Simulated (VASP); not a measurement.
Runs of VASP 6.6.1 on LaHg2. The structure is that of space group P6/mmm (No. 191), or close to it. The cells are those of the table. 

| task | cell | gap on the mesh (eV) | pressure (GPa) |
| --- | --- | --- | --- |
| electric field gradients | a = 5.055, b = 5.055, c = 3.711 Å, angles 90.0, 90.0, 120.0°, 3 atoms | none | -5.7 |
| electric field gradients | a = 4.958, b = 4.958, c = 3.676 Å, angles 90.0, 90.0, 120.0°, 3 atoms | none | -3.0 |
| single point | a = 5.057, b = 5.057, c = 3.640 Å, angles 90.0, 90.0, 120.0°, 3 atoms | none | (a) |
| electric field gradients | a = 4.941, b = 4.941, c = 3.628 Å, angles 90.0, 90.0, 120.0°, 3 atoms | none | -1.9 |

Alike in all rows: level LDA; potentials or basis VASP PAW LDA potentials, release 64 (La, Hg); no spin polarisation; k mesh 8 × 8 × 9; cutoff (eV) 520; smearing fermi-dirac 0.08 eV.

Problem. Fill in the values left out.

Solution. (a) -5.2.

Caveats: spin-orbit coupling is left out, which moves the levels of the heavy elements; the cell stands under tension (at least some runs).

A k mesh can miss the band edges, and the runs leave out spin-orbit coupling on Hg, La.

A gap of «none» marks levels without a gap at the run's occupations.

Cost: 4 timed runs behind this (inputs of 3 atoms) needed 46 to 62 s of wall time each, on one MPI rank of Intel Xeon 6975P-C (Granite Rapids). For example: LDA single point, 57 s. Launch command: `mpirun -np 1 vasp_std > vasp.out`. The hosts were shared with other jobs, which can slow a run.
